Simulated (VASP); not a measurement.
Write the native input for VASP 6.6.1 that does the following.

* Task: single point
* Functional: PBE
* Dispersion: D3(BJ)
* Potentials or basis: VASP PAW PBE potentials, release 64 (Ti_sv, O)
* Cutoff: 600 eV
* k mesh: 12 × 12 × 12
* Occupations: gaussian, width 0.1 eV
* Spin: collinear spin
* Starting moments: [0.15, -0.71, -0.71, -0.71] μB
* Dipole correction: no
* Further INCAR settings: ALGO = Normal; EDIFF = 1e-06; NBANDS = 27

The structure of TiO3 lies in POSCAR:

```
TiO3
1.0
    3.8580812543      0.0000000000      0.0000000000
    0.0000000000      3.8580812543      0.0000000000
    0.0000000000      0.0000000000      3.8580812543
Ti O
1 3
Direct
    0.0000000000      0.0000000000      0.0000000000
    0.5000000000      0.0000000000      0.0000000000
    0.0000000000      0.5000000000      0.0000000000
    0.0000000000      0.0000000000      0.5000000000
```

One way to write it, as run:

INCAR

```
SYSTEM = TiO3
  PREC = Accurate
  ENCUT = 600
  EDIFF = 1E-6
  ISMEAR = 0
  SIGMA = 0.1
  LREAL = .False.
  LASPH = .True.
  NELM = 200
  ALGO = Normal
  ISIF = 2
  LWAVE = .False.
  LCHARG = .True.
  ISPIN = 2
  MAGMOM = 0.15 -0.71 -0.71 -0.71
  LORBIT = 11
  LMAXMIX = 4
  GGA = PE
  IVDW = 12
  LELF = .True.
  LVHAR = .True.
  NBANDS = 27
  GGA_COMPAT = .False.
```

KPOINTS

```
regular mesh
0
Gamma
  12 12 12
  0 0 0
```

Potentials or basis: VASP PAW PBE potentials, release 64 (Ti_sv, O).

The run is started by

```sh
$ cat potpaw_PBE.64/Ti_sv/POTCAR potpaw_PBE.64/O/POTCAR > POTCAR
$ mpirun -np 1 vasp_std > vasp.out
```

It gave:

The pressure is 0.2 GPa, the band gap on the k mesh is zero (filled and empty bands overlap) and the net moment is -2.00 μB per cell. The site moments are Ti +0.21; O -0.62 μB. The valence electrons inside the program's atomic spheres are Ti 10.32; O 4.90. The dispersion energy per atom is -0.133 eV.

Caveat: semilocal functionals often make such compounds metallic where correlation or magnetic order opens a gap, which also shifts bond lengths.

Wall time 4.4 min on 1 thread of Oxide Virtual Turin-like Processor, with other jobs on the host, peak memory 0.34 GiB.
